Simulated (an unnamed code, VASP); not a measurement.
**One calculation of BaS, two programs**

```
Ba S
1.0
     0.00000    3.21191    3.21191
     3.21191    0.00000    3.21191
     3.21191    3.21191    0.00000
Ba S
1 1
Cartesian
  0.0000 0.0000 0.0000
  3.2119 3.2119 3.2119
```

Alike in both runs: task single point; functional PBEsol; k mesh 6 × 6 × 6; occupations fermi-dirac, width 0.001 eV; no spin polarisation.

```csv
,VASP,unnamed code
version,VASP 6.6.1,unnamed code
potentials or method,"VASP PAW PBE potentials, release 64 (Ba_sv, S)",plane waves
plane-wave cutoff (eV),520,420
valence electrons in the cell,16,16
```

The unnamed code gave:

- gap on the k mesh at the Fermi level (eV): 2.11
- pressure (GPa): -1.8

Q: What did VASP give for the same quantities?

A: gap on the k mesh at the Fermi level (eV): 2.01; pressure (GPa): -1.2.

VASP's potentials were made for PBE, not for PBEsol.

Neither program's run includes spin-orbit coupling.

Time and hardware:

- unnamed code: 0.71 s of wall time on 4 threads (processor not recorded), started by `dft run input.yaml --threads 4 --pin off --max-ram 3686MiB --backend cpu --events-out ev --progress --plain --runs-dir out`.

Each run was timed once on a host shared with other jobs, which can slow it. A time includes anything else that the run computed. The unnamed code was a development build.
